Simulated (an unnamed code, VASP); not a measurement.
## Zr in VASP and in the unnamed code

```xyz
4
Lattice="3.2517 0.0000 0.0000 -1.6258 2.8160 0.0000 0.0000 0.0000 10.5722" Properties=species:S:1:pos:R:3 pbc="T T T"
Zr   -1.6258    2.8160    0.0000
Zr   -1.6258    2.8160    5.2861
Zr    0.0000    1.8774    2.6430
Zr    1.6258    0.9387    7.9291
```

Alike in both runs: task single point; functional BLYP; k mesh 13 × 13 × 4; occupations fermi-dirac, width 0.1 eV; no spin polarisation.

|  | VASP | unnamed code |
| --- | --- | --- |
| version | VASP 6.6.1 | unnamed code |
| potentials or method | VASP PAW PBE potentials, release 64 (Zr_sv) | plane waves (420 eV) with PAW, scalar-relativistic |
| plane-wave cutoff (eV) | 520 | 420 |
| valence electrons in the cell | 48 | 48 |

```tsv
	VASP	unnamed code	unnamed code less VASP
pressure (GPa)	0.2	0.1	-0.12
traceless stress, the component that is largest in VASP (GPa)	-0.05	-0.08	-0.031
```

VASP's potentials were made for PBE, not for BLYP. With one functional, cell and mesh, what is left measures potentials, basis and numerics.

Cost of the runs:

- unnamed code: 4.7 s of wall time on 2 threads of an Arm Neoverse V1, started by `dft run input.yaml --threads 2 --pin off --max-ram 5120MiB --backend cpu --events-out ev --progress --plain --runs-dir out`.

Each run was timed once on a host shared with other jobs, which can slow it. A run may also have computed things that aren't shown. The unnamed code was a development build. These times show the scale of the cost.
